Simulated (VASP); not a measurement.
# CdSe (F-43m) in VASP: single point with r2SCAN

Aim: the single point of CdSe with r2SCAN.

Program: VASP 6.6.1. These are calculated values, not measurements. Logs are shortened: lines on timing, memory, paths and dates and some standing lists are left out, and cuts for length are marked.

**1. The cell of the first run**

It takes space group F-43m (No. 216, cubic). The conventional cell has a = 6.134 Å, b = 6.134 Å, c = 6.134 Å, α = 90.00°, β = 90.00°, γ = 90.00°. Cd (site symmetry -43m) has 4 Se at 2.66 Å within 3.5 Å. Within 3.5 Å of Se (site symmetry -43m) lie 4 Cd at 2.66 Å.

**2. Single point, r2SCAN**

POSCAR reads:

```
CdSe
1.0
    0.0000000000      3.0667854610      3.0667854610
    3.0667854610      0.0000000000      3.0667854610
    3.0667854610      3.0667854610      0.0000000000
Cd Se
1 1
Direct
    0.0000000000      0.0000000000      0.0000000000
    0.2500000000      0.2500000000      0.2500000000
```

INCAR.step1 reads:

```
ALGO = Normal ; EDIFF = 1E-5
ENCUT = 550 ; GGA = PE
GGA_COMPAT = F ; ISMEAR = 0
LASPH = T ; LCHARG = F
LREAL = F ; LWAVE = T
NBANDS = 16 ; NELM = 120
PREC = Accurate ; SIGMA = 0.02
```

INCAR.step2 reads:

```
ALGO = Normal ; EDIFF = 1E-6
ENCUT = 550 ; GGA_COMPAT = F
ISIF = 2 ; ISMEAR = 0
ISTART = 1 ; LASPH = T
LCHARG = F ; LMIXTAU = T
LREAL = F ; LWAVE = F
METAGGA = R2SCAN ; NBANDS = 16
NELM = 120 ; PREC = Accurate
SIGMA = 0.02
```

KPOINTS reads:

```
k-points
0
Gamma
  8 8 8
```

Potentials or basis: VASP PAW PBE potentials, release 64 (Cd, Se).

Run with:

```bash
cat potpaw_PBE.64/Cd/POTCAR potpaw_PBE.64/Se/POTCAR > POTCAR
cp INCAR.step1 INCAR
mpirun -np 1 vasp_std > vasp.out
cp INCAR.step2 INCAR
mpirun -np 1 vasp_std > vasp.out
```

OUTCAR:

```text
EDIFF = 1E-6
   ENCUT = 550
   ISIF = 2
   ISMEAR = 0
   ISTART = 1
   LASPH = T
   LREAL = F
   METAGGA = R2SCAN
   NELM = 120
   PREC = Accurate

 ion  position               nearest neighbor table
   1  0.000  0.000  0.000-   2 2.66   2 2.66   2 2.66   2 2.66
   2  0.250  0.250  0.250-   1 2.66   1 2.66   1 2.66   1 2.66

  LATTYP: Found a face centered cubic cell.
 ALAT       =     6.1335709220

  Lattice vectors:

 A1 = (   0.0000000000,   3.0667854610,   3.0667854610)
 A2 = (   3.0667854610,   0.0000000000,   3.0667854610)
 A3 = (   3.0667854610,   3.0667854610,   0.0000000000)

Analysis of symmetry for initial positions (statically):
=====================================================================
 Subroutine PRICEL returns:
 Original cell was already a primitive cell.

 Routine SETGRP: Setting up the symmetry group for a
 face centered cubic supercell.

 Subroutine GETGRP returns: Found 24 space group operations
 (whereof 24 operations were pure point group operations)
 out of a pool of 48 trial point group operations.

The static configuration has the point symmetry T_d .

Analysis of symmetry for dynamics (positions and initial velocities):
=====================================================================
 Subroutine PRICEL returns:
 Original cell was already a primitive cell.

 Routine SETGRP: Setting up the symmetry group for a
 face centered cubic supercell.

 Subroutine GETGRP returns: Found 24 space group operations
 (whereof 24 operations were pure point group operations)
 out of a pool of 48 trial point group operations.

The dynamic configuration has the point symmetry T_d .

 Subroutine INISYM returns: Found 24 space group operations
 (whereof 24 operations are pure point group operations),
 and found     1 'primitive' translations

----------------------------------------------------------------------------------------

                                     Primitive cell

  volume of cell :      57.6873

  direct lattice vectors                    reciprocal lattice vectors
     0.000000000  3.066785461  3.066785461    -0.163037163  0.163037163  0.163037163
     3.066785461  0.000000000  3.066785461     0.163037163 -0.163037163  0.163037163
     3.066785461  3.066785461  0.000000000     0.163037163  0.163037163 -0.163037163

  length of vectors
     4.337089592  4.337089592  4.337089592     0.282388649  0.282388649  0.282388649

  position of ions in fractional coordinates (direct lattice)
     0.000000000  0.000000000  0.000000000
     0.250000000  0.250000000  0.250000000

  ion indices of the primitive-cell ions
   primitive index   ion index
                 1           1
                 2           2

----------------------------------------------------------------------------------------

 KPOINTS: k-points

Automatic generation of k-mesh.
 Grid dimensions read from file:
 generate k-points for:    8    8    8

 Generating k-lattice:

  Cartesian coordinates                     Fractional coordinates (reciprocal lattice)
    -0.020379645  0.020379645  0.020379645     0.125000000  0.000000000  0.000000000
     0.020379645 -0.020379645  0.020379645     0.000000000  0.125000000  0.000000000
     0.020379645  0.020379645 -0.020379645     0.000000000  0.000000000  0.125000000

  Length of vectors
     0.035298581  0.035298581  0.035298581

  Shift w.r.t. Gamma in fractional coordinates (k-lattice)
     0.000000000  0.000000000  0.000000000

 Subroutine IBZKPT returns following result:
 ===========================================

 Found     29 irreducible k-points:

 Following reciprocal coordinates:
            Coordinates               Weight
  0.000000  0.000000  0.000000      1.000000
  0.125000  0.000000  0.000000      8.000000
  0.250000  0.000000  0.000000      8.000000
  0.375000  0.000000  0.000000      8.000000
  0.500000  0.000000  0.000000      4.000000
  0.125000  0.125000  0.000000      6.000000
[... 16 lines left out ...]
  0.500000  0.250000  0.125000     48.000000
 -0.375000  0.250000  0.125000     24.000000
 [... further k-points ...]
   k-points           NKPTS =     29   k-points in BZ     NKDIM =     29   number of bands    NBANDS=     16
   number of dos      NEDOS =    301   number of ions     NIONS =      2
   total plane-waves  NPLWV =  46656
   dimension x,y,z NGX =    36 NGY =   36 NGZ =   36
   dimension x,y,z NGXF=    72 NGYF=   72 NGZF=   72
   ions per type =               1   1
   NGX,Y,Z   is equivalent  to a cutoff of  13.80, 13.80, 13.80 a.u.
   NGXF,Y,Z  is equivalent  to a cutoff of  27.60, 27.60, 27.60 a.u.
 SYSTEM =  unknown system
   PREC   = accura    normal or accurate (medium, high low for compatibility)
   ISTART =      1    job   : 0-new  1-cont  2-samecut
   ICHARG =      0    charge: 1-file 2-atom 10-const
   ISPIN  =      1    spin polarized calculation?
   LNONCOLLINEAR =      F non collinear calculations
   LSORBIT =      F    spin-orbit coupling
   LASPH  =      T    aspherical Exc in radial PAW
   ENCUT  =  550.0 eV  40.42 Ry    6.36 a.u.   8.29  8.29  8.29*2*pi/ulx,y,z
   NELM   =    120;   NELMIN=  2; NELMDL=  0     # of ELM steps
   EDIFF  = 0.1E-05   stopping-criterion for ELM
   LREAL  =      F    real-space projection
   EDIFFG = 0.1E-04   stopping-criterion for IOM
   NSW    =      0    number of steps for IOM
   IBRION =     -1    ionic relax: 0-MD 1-quasi-New 2-CG
   NFREE  =      0    steps in history (QN), initial steepest desc. (CG)
   ISIF   =      2    stress and relaxation
   ISYM   =      2    0-nonsym 1-usesym 2-fastsym
   POTIM  = 0.5000    time-step for ionic-motion
   TEBEG  =    0.0;   TEEND  =   0.0 temperature during run
   PSTRESS=    0.0 pullay stress
   NELECT =      18.0000    total number of electrons
   NUPDOWN=      -1.0000    fix difference up-down
   EMIN   =  10.00;   EMAX   =-10.00  energy-range for DOS
   EFERMI =   0.00;   METHOD = LEGACY
   ISMEAR =     0;   SIGMA  =   0.02  broadening in eV -4-tet -1-fermi 0-gaus
   EFERMI_NEDOS =   21; number of points for ismear=-14 and -15
   IALGO  =     38    algorithm
   IMIX   =      4    mixing-type and parameters
     AMIX     =   0.40;   BMIX     =  1.00
     AMIX_MAG =   1.60;   BMIX_MAG =  1.00
  volume/ion in A,a.u.               =      28.84       194.65
  Fermi-wavevector in a.u.,A,eV,Ry     =   1.110382  2.098317 16.775268  1.232947
  Thomas-Fermi vector in A             =   2.246933
   LORBIT       =      0    0 simple, 1 ext, 2 COOP (PROOUT), +10 PAW based schemes
   METAGGA = R2SCAN    functional components
   LHFCALC =     F    Hartree Fock is set to
   AEXX    =    0.0000 exact exchange contribution
   IVDW    =     0    specifies the selected vdW correction
   LEPSILON=     F    determine dielectric tensor
   LRPA    =     F    only Hartree local field effects (RPA)
 non-spin polarized calculation
 Gauss-broadening in eV      SIGMA  =   0.02
  energy-cutoff  :      550.00
  volume of cell :       57.69
 maximum number of plane-waves:      1719
 NGX is ok and might be reduce to    36

 number of electron      17.9999997 magnetization

 Free energy of the ion-electron system (eV)
  ---------------------------------------------------
  ext. energy  EPLUGINS =         0.00000000
  ---------------------------------------------------
  free energy    TOTEN  =       -35.91586346 eV

  energy without entropy =      -35.91586346  energy(sigma->0) =      -35.91586346

 E-fermi :   0.5547     XC(G=0):  -9.3076

 val. band max:        0.4456194750   @ k =   0.0000   0.0000   0.0000
 cond. band min:       1.4751899937   @ k =   0.0000   0.0000   0.0000
 fundamental gap:      1.0295705187
 Fermi energy:         0.5547361529

 k-point     1 :       0.0000    0.0000    0.0000
  band No.  band energies     occupation
      1     -12.4312      2.00000
      2      -7.6399      2.00000
      3      -7.6399      2.00000
      4      -7.6399      2.00000
      5      -7.2662      2.00000
      6      -7.2662      2.00000
[... 8 lines left out ...]
     15      12.0395      0.00000
     16      12.0395      0.00000

 k-point     2 :       0.1250    0.0000    0.0000
  band No.  band energies     occupation
      1     -12.3795      2.00000
      2      -7.6231      2.00000
      3      -7.6231      2.00000
      4      -7.5895      2.00000
      5      -7.2669      2.00000
      6      -7.2669      2.00000
[... 8 lines left out ...]
     15      11.2495      0.00000
     16      11.4016      0.00000

 k-point     3 :       0.2500    0.0000    0.0000
  band No.  band energies     occupation
      1     -12.2534      2.00000
      2      -7.5859      2.00000
      3      -7.5859      2.00000
      4      -7.4227      2.00000
      5      -7.2639      2.00000
      6      -7.2639      2.00000
[... 8 lines left out ...]
     15      11.0095      0.00000
     16      11.0095      0.00000

 k-point     4 :       0.3750    0.0000    0.0000
  band No.  band energies     occupation
      1     -12.1260      2.00000
      2      -7.5557      2.00000
      3      -7.5557      2.00000
      4      -7.2520      2.00000
      5      -7.2520      2.00000
      6      -7.1513      2.00000
[... 8 lines left out ...]
     15      11.9406      0.00000
     16      11.9406      0.00000
[... 324 lines left out ...]
 k-point    22 :       0.3750    0.2500    0.1250
  band No.  band energies     occupation
      1     -12.1601      2.00000
      2      -7.5446      2.00000
      3      -7.5250      2.00000
      4      -7.3696      2.00000
      5      -7.2564      2.00000
      6      -7.2208      2.00000
[... 8 lines left out ...]
     15      12.5215      0.00000
     16      13.6580      0.00000

 k-point    23 :       0.5000    0.2500    0.1250
  band No.  band energies     occupation
      1     -12.0590      2.00000
      2      -7.5146      2.00000
      3      -7.4986      2.00000
      4      -7.3081      2.00000
      5      -7.2448      2.00000
      6      -7.0331      2.00000
[... 8 lines left out ...]
     15      12.9062      0.00000
     16      13.5536      0.00000

 k-point    24 :      -0.3750    0.2500    0.1250
  band No.  band energies     occupation
      1     -12.0173      2.00000
      2      -7.5081      2.00000
      3      -7.4869      2.00000
      4      -7.2839      2.00000
      5      -7.2504      2.00000
      6      -6.8973      2.00000
[... 8 lines left out ...]
     15      12.6310      0.00000
     16      13.6344      0.00000

 [... further k-points ...]

------------------------ aborting loop because EDIFF is reached ----------------------------------------

  FORCE on cell =-STRESS in cart. coord.  units (eV):
  Direction    XX          YY          ZZ          XY          YZ          ZX
  --------------------------------------------------------------------------------------
  -------------------------------------------------------------------------------------
  Total        0.0784332      0.0784332      0.0784332     -0.0000000     -0.0000000      0.0000000
  in kB        2.1783640      2.1783640      2.1783640     -0.0000000     -0.0000000      0.0000000
  external PRESSURE =       2.1783640 kB  Pullay stress =       0.0000000 kB

 VOLUME and BASIS-vectors are now :
 -----------------------------------------------------------------------------
  energy-cutoff  :      550.00
  volume of cell :       57.69
      direct lattice vectors                 reciprocal lattice vectors
     0.000000000  3.066785461  3.066785461    -0.163037163  0.163037163  0.163037163
     3.066785461  0.000000000  3.066785461     0.163037163 -0.163037163  0.163037163
     3.066785461  3.066785461  0.000000000     0.163037163  0.163037163 -0.163037163

 POSITION                                       TOTAL-FORCE (eV/Angst)
 -----------------------------------------------------------------------------------
      0.00000      0.00000      0.00000        -0.000000     -0.000000     -0.000000
      1.53339      1.53339      1.53339         0.000000      0.000000      0.000000
 -----------------------------------------------------------------------------------
    total drift:                                0.000000      0.000000      0.000000

  FREE ENERGIE OF THE ION-ELECTRON SYSTEM (eV)
  ---------------------------------------------------
  free  energy   TOTEN  =       -35.9158634553 eV

  energy  without entropy=      -35.9158634553  energy(sigma->0) =      -35.91586346
```

It took 4 min on 1 thread of Intel Xeon 8481C, shared host; peak memory 0.22 GiB.

What came out:

| Item | Value |
| --- | --- |
| Free energy | -35.9159 eV |
| Pressure | 0.2 GPa |
| Band gap on the k mesh | 1.03 eV |

Levels at points of the mesh, in eV from the valence-band top:
```tsv
k point	band 7	band 8	band 9	band 10	band 11	band 12
(0.00, 0.00, 0.00)	0.00	0.00	0.00	1.03	6.47	6.47
(0.50, 0.00, 0.00)	-4.28	-0.72	-0.72	2.83	6.92	6.92
(0.50, 0.50, 0.00)	-3.97	-1.80	-1.80	3.50	4.13	9.57
```

Caveat: the PAW data sets were made with another functional, which shifts forces and pressure a little.
